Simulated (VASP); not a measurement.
A run of VASP 6.6.1 is set up as follows.

File INCAR:

```
ALGO = Normal
EDIFF = 1E-7
EDIFFG = -0.004
ENCUT = 450
GGA_COMPAT = F
IBRION = 2
ISIF = 2
ISMEAR = 0
LASPH = T
LCHARG = F
LREAL = F
LWAVE = F
NELM = 120
NELMDL = -8
NELMIN = 4
NSW = 80
PREC = Accurate
SIGMA = 0.01
```

Contents of KPOINTS:

```
k-points
0
Gamma
  1 1 1
```

POSCAR

```
H
1.0
   10.0000000000      0.0000000000      0.0000000000
    0.0000000000     10.5000000000      0.0000000000
    0.0000000000      0.0000000000     11.0000000000
H
2
Direct
    0.5000000000      0.5000000000      0.4663636364
    0.5000000000      0.5000000000      0.5336363636
```

Potentials or basis: VASP PAW LDA potentials, release 64 (H).

The run is started by

```console
$ cat potpaw_LDA.64/H/POTCAR > POTCAR
$ mpirun -np 1 vasp_gam > vasp.out
```

Problem. Predict the gap between the frontier levels.

Solution. 10.00 eV.

Problem. What does it give for the energy gained by relaxing?

Solution. 5.8 meV/atom.

The path:
```tsv
step	energy change (eV)	largest force (eV/Å)	pressure (GPa)
1	0.0000	0.9116	0.02
2	0.0423	1.6397	-0.07
3	-0.0116	0.0056	-0.01
4	-0.0116	0.0113	-0.01
5	-0.0116	0.0109	-0.01
6	-0.0116	0.0098	-0.01
7	-0.0116	0.0098	-0.01
8	-0.0116	0.0098	-0.01
9	-0.0116	0.0097	-0.01
10	-0.0116	0.0096	-0.01
11	-0.0116	0.0094	-0.01
12	-0.0116	0.0090	-0.01
13	-0.0116	0.0081	-0.01
14	-0.0116	0.0064	-0.01
15	-0.0116	0.0030	-0.01
```

Time and hardware: the LDA relaxation behind this (2 atoms in its input) took 74 s (wall time) on one MPI rank of Intel Xeon 8481C. The host was shared with other jobs.
